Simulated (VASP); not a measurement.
# SrNi3 (Pm-3m) in VASP: notebook

Runs on SrNi3. Level: PBE. Tasks: single point.

Everything below comes from runs of VASP 6.6.1. Logs are shortened: lines on timing, memory, paths and dates and some standing lists are left out, and cuts for length are marked.

## 1. The cell of the first run

It takes space group Pm-3m (No. 221, cubic). The conventional cell has a = 3.995 Å, b = 3.995 Å, c = 3.995 Å, α = 90.00°, β = 90.00°, γ = 90.00°. Within 3.7 Å of Sr (site symmetry m-3m) lie 12 Ni at 2.82 Å. Within 3.7 Å of Ni (site symmetry 4/mmm) lie 4 Sr at 2.82 Å and 8 Ni at 2.82 Å.

## 2. Single point, PBE

The input, INCAR:

```
SYSTEM = SrNi3
ALGO = Normal ; EDIFF = 1E-6
ENCUT = 520 ; GGA = PE
ISIF = 2 ; ISMEAR = 0
LASPH = .TRUE. ; LCHARG = .TRUE.
LELF = .TRUE. ; LREAL = .FALSE.
LVHAR = .TRUE. ; LWAVE = .FALSE.
NBANDS = 28 ; NELM = 60
PREC = Accurate ; SIGMA = 0.05
```

The input, KPOINTS:

```
k-points
0
G
  8 8 8
  0 0 0
```

The input, POSCAR:

```
SrNi3
1.0
    3.9946464758      0.0000000000      0.0000000000
    0.0000000000      3.9946464758      0.0000000000
    0.0000000000      0.0000000000      3.9946464758
Sr Ni
1 3
Direct
    0.0000000000      0.0000000000      0.0000000000
    0.0000000000      0.5000000000      0.5000000000
    0.5000000000      0.5000000000      0.0000000000
    0.5000000000      0.0000000000      0.5000000000
```

Potentials or basis: VASP PAW PBE potentials, release 64 (Sr_sv, Ni).

Launch:

```
$ cat potpaw_PBE.64/Sr_sv/POTCAR potpaw_PBE.64/Ni/POTCAR > POTCAR
$ mpirun -np 1 vasp_std > vasp.out
```

OUTCAR:

```text
SYSTEM = SrNi3
   EDIFF = 1E-6
   ENCUT = 520
   GGA = PE
   ISIF = 2
   ISMEAR = 0
   LASPH = .TRUE.
   LREAL = .FALSE.
   NELM = 60
   PREC = Accurate

 ion  position               nearest neighbor table
   1  0.000  0.000  0.000-   2 2.82   3 2.82   4 2.82   2 2.82   4 2.82   2 2.82   3 2.82   2 2.82
                             3 2.82   4 2.82   4 2.82   3 2.82
   2  0.000  0.500  0.500-   1 2.82   3 2.82   4 2.82   1 2.82   3 2.82   1 2.82   4 2.82   1 2.82
                             3 2.82   4 2.82   3 2.82   4 2.82
   3  0.500  0.500  0.000-   1 2.82   2 2.82   4 2.82   2 2.82   4 2.82   1 2.82   4 2.82   4 2.82
                             1 2.82   2 2.82   2 2.82   1 2.82
   4  0.500  0.000  0.500-   1 2.82   2 2.82   3 2.82   1 2.82   3 2.82   2 2.82   3 2.82   3 2.82
                             1 2.82   2 2.82   1 2.82   2 2.82

  LATTYP: Found a simple cubic cell.
 ALAT       =     3.9946464758

  Lattice vectors:

 A1 = (   3.9946464758,   0.0000000000,   0.0000000000)
 A2 = (   0.0000000000,   3.9946464758,   0.0000000000)
 A3 = (   0.0000000000,   0.0000000000,   3.9946464758)

Analysis of symmetry for initial positions (statically):
=====================================================================
 Subroutine PRICEL returns:
 Original cell was already a primitive cell.

 Routine SETGRP: Setting up the symmetry group for a
 simple cubic supercell.

 Subroutine GETGRP returns: Found 48 space group operations
 (whereof 48 operations were pure point group operations)
 out of a pool of 48 trial point group operations.

The static configuration has the point symmetry O_h .

Analysis of symmetry for dynamics (positions and initial velocities):
=====================================================================
 Subroutine PRICEL returns:
 Original cell was already a primitive cell.

 Routine SETGRP: Setting up the symmetry group for a
 simple cubic supercell.

 Subroutine GETGRP returns: Found 48 space group operations
 (whereof 48 operations were pure point group operations)
 out of a pool of 48 trial point group operations.

The dynamic configuration has the point symmetry O_h .

 Subroutine INISYM returns: Found 48 space group operations
 (whereof 48 operations are pure point group operations),
 and found     1 'primitive' translations

----------------------------------------------------------------------------------------

                                     Primitive cell

  volume of cell :      63.7434

  direct lattice vectors                    reciprocal lattice vectors
     3.994646476  0.000000000  0.000000000     0.250335044  0.000000000  0.000000000
     0.000000000  3.994646476  0.000000000     0.000000000  0.250335044  0.000000000
     0.000000000  0.000000000  3.994646476     0.000000000  0.000000000  0.250335044

  length of vectors
     3.994646476  3.994646476  3.994646476     0.250335044  0.250335044  0.250335044

  position of ions in fractional coordinates (direct lattice)
     0.000000000  0.000000000  0.000000000
     0.000000000  0.500000000  0.500000000
     0.500000000  0.500000000  0.000000000
     0.500000000  0.000000000  0.500000000

  ion indices of the primitive-cell ions
   primitive index   ion index
                 1           1
                 2           2
                 3           3
                 4           4

----------------------------------------------------------------------------------------

 KPOINTS: k-points

Automatic generation of k-mesh.
 Grid dimensions read from file:
 generate k-points for:    8    8    8

 Generating k-lattice:

  Cartesian coordinates                     Fractional coordinates (reciprocal lattice)
     0.031291880  0.000000000  0.000000000     0.125000000  0.000000000  0.000000000
     0.000000000  0.031291880  0.000000000     0.000000000  0.125000000  0.000000000
     0.000000000  0.000000000  0.031291880     0.000000000  0.000000000  0.125000000

  Length of vectors
     0.031291880  0.031291880  0.031291880

  Shift w.r.t. Gamma in fractional coordinates (k-lattice)
     0.000000000  0.000000000  0.000000000

 Subroutine IBZKPT returns following result:
 ===========================================

 Found     35 irreducible k-points:

 Following reciprocal coordinates:
            Coordinates               Weight
  0.000000  0.000000  0.000000      1.000000
  0.125000  0.000000  0.000000      6.000000
  0.250000  0.000000  0.000000      6.000000
  0.375000  0.000000  0.000000      6.000000
  0.500000  0.000000  0.000000      3.000000
  0.125000  0.125000  0.000000     12.000000
[... 16 lines left out ...]
  0.375000  0.375000  0.125000     24.000000
  0.500000  0.375000  0.125000     24.000000
 [... further k-points ...]
   k-points           NKPTS =     35   k-points in BZ     NKDIM =     35   number of bands    NBANDS=     28
   number of dos      NEDOS =    301   number of ions     NIONS =      4
   total plane-waves  NPLWV =  27000
   dimension x,y,z NGX =    30 NGY =   30 NGZ =   30
   dimension x,y,z NGXF=    60 NGYF=   60 NGZF=   60
   ions per type =               1   3
   NGX,Y,Z   is equivalent  to a cutoff of  12.49, 12.49, 12.49 a.u.
   NGXF,Y,Z  is equivalent  to a cutoff of  24.97, 24.97, 24.97 a.u.
 SYSTEM =  SrNi3
   PREC   = accura    normal or accurate (medium, high low for compatibility)
   ISTART =      0    job   : 0-new  1-cont  2-samecut
   ICHARG =      2    charge: 1-file 2-atom 10-const
   ISPIN  =      1    spin polarized calculation?
   LNONCOLLINEAR =      F non collinear calculations
   LSORBIT =      F    spin-orbit coupling
   LASPH  =      T    aspherical Exc in radial PAW
   ENCUT  =  520.0 eV  38.22 Ry    6.18 a.u.   7.43  7.43  7.43*2*pi/ulx,y,z
   NELM   =     60;   NELMIN=  2; NELMDL= -5     # of ELM steps
   EDIFF  = 0.1E-05   stopping-criterion for ELM
   LREAL  =      F    real-space projection
   EDIFFG = 0.1E-04   stopping-criterion for IOM
   NSW    =      0    number of steps for IOM
   IBRION =     -1    ionic relax: 0-MD 1-quasi-New 2-CG
   NFREE  =      0    steps in history (QN), initial steepest desc. (CG)
   ISIF   =      2    stress and relaxation
   ISYM   =      2    0-nonsym 1-usesym 2-fastsym
   POTIM  = 0.5000    time-step for ionic-motion
   TEBEG  =    0.0;   TEEND  =   0.0 temperature during run
   PSTRESS=    0.0 pullay stress
   NELECT =      40.0000    total number of electrons
   NUPDOWN=      -1.0000    fix difference up-down
   EMIN   =  10.00;   EMAX   =-10.00  energy-range for DOS
   EFERMI =   0.00;   METHOD = LEGACY
   ISMEAR =     0;   SIGMA  =   0.05  broadening in eV -4-tet -1-fermi 0-gaus
   EFERMI_NEDOS =   21; number of points for ismear=-14 and -15
   IALGO  =     38    algorithm
   IMIX   =      4    mixing-type and parameters
     AMIX     =   0.40;   BMIX     =  1.00
     AMIX_MAG =   1.60;   BMIX_MAG =  1.00
  volume/ion in A,a.u.               =      15.94       107.54
  Fermi-wavevector in a.u.,A,eV,Ry     =   1.401575  2.648594 26.727471  1.964414
  Thomas-Fermi vector in A             =   2.524423
   LORBIT       =      0    0 simple, 1 ext, 2 COOP (PROOUT), +10 PAW based schemes
   GGA     = PE    functional components
   LHFCALC =     F    Hartree Fock is set to
   AEXX    =    0.0000 exact exchange contribution
   IVDW    =     0    specifies the selected vdW correction
   LEPSILON=     F    determine dielectric tensor
   LRPA    =     F    only Hartree local field effects (RPA)
 non-spin polarized calculation
 Gauss-broadening in eV      SIGMA  =   0.05
  energy-cutoff  :      520.00
  volume of cell :       63.74
 maximum number of plane-waves:      1747
 NGX is ok and might be reduce to    30

 number of electron      39.9999912 magnetization

 Free energy of the ion-electron system (eV)
  ---------------------------------------------------
  ext. energy  EPLUGINS =         0.00000000
  ---------------------------------------------------
  free energy    TOTEN  =       -16.21219745 eV

  energy without entropy =      -16.19678206  energy(sigma->0) =      -16.20448975

 E-fermi :   5.5915     XC(G=0): -11.4432

 val. band max:        5.5884881474   @ k =   0.2500   0.2500   0.1250
 cond. band min:       5.5919399368   @ k =   0.3750   0.1250   0.1250
 fundamental gap:      0.0034517894
 Fermi energy:         5.5914529988

 k-point     1 :       0.0000    0.0000    0.0000
  band No.  band energies     occupation
      1     -27.9606      2.00000
      2     -10.1316      2.00000
      3     -10.1316      2.00000
      4     -10.1316      2.00000
      5      -0.4048      2.00000
      6       2.8125      2.00000
[... 20 lines left out ...]
     27      13.1112      0.00000
     28      13.1112      0.00000

 k-point     2 :       0.1250    0.0000    0.0000
  band No.  band energies     occupation
      1     -27.9578      2.00000
      2     -10.1913      2.00000
      3     -10.1308      2.00000
      4     -10.1308      2.00000
      5      -0.2023      2.00000
      6       2.9087      2.00000
[... 20 lines left out ...]
     27      12.8939      0.00000
     28      13.0947      0.00000

 k-point     3 :       0.2500    0.0000    0.0000
  band No.  band energies     occupation
      1     -27.9510      2.00000
      2     -10.3307      2.00000
      3     -10.1290      2.00000
      4     -10.1290      2.00000
      5       0.3652      2.00000
      6       3.0763      2.00000
[... 20 lines left out ...]
     27      12.8841      0.00000
     28      13.0548      0.00000

 k-point     4 :       0.3750    0.0000    0.0000
  band No.  band energies     occupation
      1     -27.9441      2.00000
      2     -10.4640      2.00000
      3     -10.1271      2.00000
      4     -10.1271      2.00000
      5       1.2015      2.00000
      6       2.9289      2.00000
[... 578 lines left out ...]
     27      13.0761      0.00000
     28      13.6120      0.00000

 k-point    23 :       0.3750    0.3750    0.1250
  band No.  band energies     occupation
      1     -27.9282      2.00000
      2     -10.4050      2.00000
      3     -10.3861      2.00000
      4     -10.1601      2.00000
      5       2.2781      2.00000
      6       3.4248      2.00000
[... 20 lines left out ...]
     27      13.0403      0.00000
     28      13.4195      0.00000

 k-point    24 :       0.5000    0.3750    0.1250
  band No.  band energies     occupation
      1     -27.9259      2.00000
      2     -10.4394      2.00000
      3     -10.3854      2.00000
      4     -10.1577      2.00000
      5       2.5567      2.00000
      6       3.3066      2.00000
[... 20 lines left out ...]
     27      13.1287      0.00000
     28      13.6638      0.00000

 [... further k-points ...]

------------------------ aborting loop because EDIFF is reached ----------------------------------------

  FORCE on cell =-STRESS in cart. coord.  units (eV):
  Direction    XX          YY          ZZ          XY          YZ          ZX
  --------------------------------------------------------------------------------------
  -------------------------------------------------------------------------------------
  Total        0.1832273      0.1832273      0.1832273     -0.0000000     -0.0000000     -0.0000000
  in kB        4.6053834      4.6053834      4.6053834     -0.0000000     -0.0000000     -0.0000000
  external PRESSURE =       4.6053834 kB  Pullay stress =       0.0000000 kB

 VOLUME and BASIS-vectors are now :
 -----------------------------------------------------------------------------
  energy-cutoff  :      520.00
  volume of cell :       63.74
      direct lattice vectors                 reciprocal lattice vectors
     3.994646476  0.000000000  0.000000000     0.250335044  0.000000000  0.000000000
     0.000000000  3.994646476  0.000000000     0.000000000  0.250335044  0.000000000
     0.000000000  0.000000000  3.994646476     0.000000000  0.000000000  0.250335044

 POSITION                                       TOTAL-FORCE (eV/Angst)
 -----------------------------------------------------------------------------------
      0.00000      0.00000      0.00000         0.000000      0.000000      0.000000
      0.00000      1.99732      1.99732         0.000000      0.000000      0.000000
      1.99732      1.99732      0.00000         0.000000      0.000000      0.000000
      1.99732      0.00000      1.99732         0.000000      0.000000      0.000000
 -----------------------------------------------------------------------------------
    total drift:                                0.000000      0.000000     -0.000000

  FREE ENERGIE OF THE ION-ELECTRON SYSTEM (eV)
  ---------------------------------------------------
  free  energy   TOTEN  =       -16.2121974450 eV

  energy  without entropy=      -16.1967820646  energy(sigma->0) =      -16.20448975
```

Run time: 70 s. Hardware: 1 thread of Intel Xeon Platinum 8488C (Sapphire Rapids), shared host; peak memory 0.2 GiB.

Results:

```yaml
Free_energy: -16.2122 eV
Pressure: 0.5 GPa
Band_gap_on_the_k_mesh: zero (bands 20 and 21 overlap by 0.30 eV)
```

Levels at points of the mesh, in eV from the Fermi level:
```tsv
k point	band 16	band 17	band 18	band 19	band 20	band 21	band 22	band 23	band 24	band 25
(0.00, 0.00, 0.00)	-0.28	-0.02	0.12	0.12	0.12	3.36	3.36	3.52	3.52	3.52
(0.50, 0.00, 0.00)	-0.61	-0.58	-0.54	-0.54	-0.22	0.12	2.84	2.84	3.21	6.61
(0.50, 0.50, 0.00)	-0.76	-0.65	-0.65	-0.51	-0.44	-0.10	1.46	1.46	4.07	4.07
(0.50, 0.50, 0.50)	-0.65	0.00	0.00	0.00	0.03	1.98	1.98	1.98	2.60	2.60
```

(Continued in part 2 of 3.)
